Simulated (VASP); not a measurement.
# TiB2 in VASP: a series of runs, part 2 of 2

VASP 6.6.1. The steps go on from the part before.

## (3) Single point, LDA

Contents of INCAR:

```
PREC = Accurate ; ENCUT = 500
EDIFF = 1E-6 ; ISMEAR = 0
SIGMA = 0.05 ; LREAL = F
LASPH = T ; NELM = 120
ALGO = Normal ; ISIF = 2
LWAVE = F ; LCHARG = T
LELF = T ; LVHAR = T
NBANDS = 16 ; GGA_COMPAT = F
```

Contents of KPOINTS:

```
Automatic mesh
0
Gamma
  12 12 10
```

Contents of POSCAR:

```
TiB2
1.0
    3.0292000000      0.0000000000      0.0000000000
   -1.5146000000      2.6233641531      0.0000000000
    0.0000000000      0.0000000000      3.2284000000
Ti B
1 2
Direct
    0.0000000000      0.0000000000      0.0030975096
    0.6666666667      0.3333333333      0.5000000000
    0.3333333333      0.6666666667      0.5000000000
```

Potentials or basis: VASP PAW LDA potentials, release 64 (Ti_sv, B).

The run is started by

```sh
$ cat potpaw_LDA.64/Ti_sv/POTCAR potpaw_LDA.64/B/POTCAR > POTCAR
$ mpirun -np 1 vasp_std > vasp.out
```

OUTCAR:

```text
PREC = Accurate
   ENCUT = 500
   EDIFF = 1E-6
   ISMEAR = 0
   LREAL = F
   LASPH = T
   NELM = 120
   ISIF = 2

 ion  position               nearest neighbor table
   1  0.000  0.000  0.003-   2 2.37   3 2.37   3 2.37   2 2.37   2 2.37   3 2.37   2 2.39   3 2.39
                             2 2.39   3 2.39   2 2.39   3 2.39
   2  0.667  0.333  0.500-   3 1.75   3 1.75   3 1.75   1 2.37   1 2.37   1 2.37   1 2.39   1 2.39
                             1 2.39
   3  0.333  0.667  0.500-   2 1.75   2 1.75   2 1.75   1 2.37   1 2.37   1 2.37   1 2.39   1 2.39
                             1 2.39

  LATTYP: Found a hexagonal cell.
 ALAT       =     3.0292000000
 C/A-ratio  =     1.0657599366

  Lattice vectors:

 A1 = (   3.0292000000,   0.0000000000,   0.0000000000)
 A2 = (  -1.5146000000,   2.6233641531,   0.0000000000)
 A3 = (   0.0000000000,   0.0000000000,   3.2284000000)

Analysis of symmetry for initial positions (statically):
=====================================================================
 Subroutine PRICEL returns:
 Original cell was already a primitive cell.

 Routine SETGRP: Setting up the symmetry group for a
 hexagonal supercell.

 Subroutine GETGRP returns: Found 12 space group operations
 (whereof 12 operations were pure point group operations)
 out of a pool of 24 trial point group operations.

The static configuration has the point symmetry C_6v.

Analysis of symmetry for dynamics (positions and initial velocities):
=====================================================================
 Subroutine PRICEL returns:
 Original cell was already a primitive cell.

 Routine SETGRP: Setting up the symmetry group for a
 hexagonal supercell.

 Subroutine GETGRP returns: Found 12 space group operations
 (whereof 12 operations were pure point group operations)
[... 116 lines left out ...]
   NUPDOWN=      -1.0000    fix difference up-down
   EMIN   =  10.00;   EMAX   =-10.00  energy-range for DOS
   EFERMI =   0.00;   METHOD = LEGACY
   ISMEAR =     0;   SIGMA  =   0.05  broadening in eV -4-tet -1-fermi 0-gaus
   EFERMI_NEDOS =   21; number of points for ismear=-14 and -15
   IALGO  =     38    algorithm
   IMIX   =      4    mixing-type and parameters
     AMIX     =   0.40;   BMIX     =  1.00
     AMIX_MAG =   1.60;   BMIX_MAG =  1.00
  volume/ion in A,a.u.               =       8.55        57.71
  Fermi-wavevector in a.u.,A,eV,Ry     =   1.454703  2.748990 28.792122  2.116161
  Thomas-Fermi vector in A             =   2.571823
   LORBIT       =      0    0 simple, 1 ext, 2 COOP (PROOUT), +10 PAW based schemes
   GGA     = CA    functional components
   LHFCALC =     F    Hartree Fock is set to
   AEXX    =    0.0000 exact exchange contribution
   IVDW    =     0    specifies the selected vdW correction
   LEPSILON=     F    determine dielectric tensor
   LRPA    =     F    only Hartree local field effects (RPA)
 non-spin polarized calculation
 Gauss-broadening in eV      SIGMA  =   0.05
  energy-cutoff  :      500.00
  volume of cell :       25.66
 maximum number of plane-waves:       672
 NGX is ok and might be reduce to    24

 number of electron      18.0000001 magnetization

 Free energy of the ion-electron system (eV)
  ---------------------------------------------------
  ext. energy  EPLUGINS =         0.00000000
  ---------------------------------------------------
  free energy    TOTEN  =       -26.88241616 eV

  energy without entropy =      -26.88145375  energy(sigma->0) =      -26.88193496

 E-fermi :   9.9300     XC(G=0): -12.9522

 val. band max:        9.9292915088   @ k =   0.0833  -0.0000   0.3000
 cond. band min:       9.9404487748   @ k =   0.0833  -0.0000   0.4000
 fundamental gap:      0.0111572661
 Fermi energy:         9.9299824672

 k-point     1 :       0.0000    0.0000    0.0000
  band No.  band energies     occupation
      1     -46.3229      2.00000
      2     -23.0638      2.00000
      3     -22.7420      2.00000
      4     -22.7420      2.00000
      5      -3.3733      2.00000
      6       7.3324      2.00000
[... 433 lines left out ...]
      3     -23.0278      2.00000
      4     -22.8126      2.00000
      5      -1.3005      2.00000
      6       3.4090      2.00000
[... 8 lines left out ...]
     15      17.6884      0.00000
     16      19.4793      0.00000

 [... further k-points ...]
[... 5 lines left out ...]
  --------------------------------------------------------------------------------------
  -------------------------------------------------------------------------------------
  Total       -1.6411194     -1.6411194     -1.8740315      0.0000000      0.0000000     -0.0000000
  in kB     -102.4889133   -102.4889133   -117.0344214      0.0000000      0.0000000     -0.0000000
  external PRESSURE =    -107.3374160 kB  Pullay stress =       0.0000000 kB

 VOLUME and BASIS-vectors are now :
 -----------------------------------------------------------------------------
  energy-cutoff  :      500.00
  volume of cell :       25.66
      direct lattice vectors                 reciprocal lattice vectors
     3.029200000  0.000000000  0.000000000     0.330120164  0.190594965  0.000000000
    -1.514600000  2.623364153  0.000000000     0.000000000  0.381189931  0.000000000
     0.000000000  0.000000000  3.228400000     0.000000000  0.000000000  0.309750960

 POSITION                                       TOTAL-FORCE (eV/Angst)
 -----------------------------------------------------------------------------------
      0.00000      0.00000      0.01000         0.000000     -0.000000     -0.135066
      1.51460      0.87445      1.61420         0.000000      0.000000      0.067533
     -0.00000      1.74891      1.61420        -0.000000     -0.000000      0.067533
 -----------------------------------------------------------------------------------
    total drift:                                0.000000      0.000000     -0.000139

  FREE ENERGIE OF THE ION-ELECTRON SYSTEM (eV)
  ---------------------------------------------------
  free  energy   TOTEN  =       -26.8824161615 eV

  energy  without entropy=      -26.8814537526  energy(sigma->0) =      -26.88193496
```

Wall time 38 s (1 thread of Intel Xeon (Emerald Rapids), shared host); peak memory 0.16 GiB.

What came out:

```
Free energy            : -26.8824 eV
Pressure               : -10.7 GPa
Largest force          : 0.135 eV/Å
Band gap on the k mesh : zero (bands 9 and 10 overlap by 0.56 eV)
```

Forces on the atoms (eV/Å):
```
Ti   0.000  0.000 -0.135
B    0.000  0.000  0.068
B    0.000  0.000  0.068
```

Caveat: the cell stands under tension.
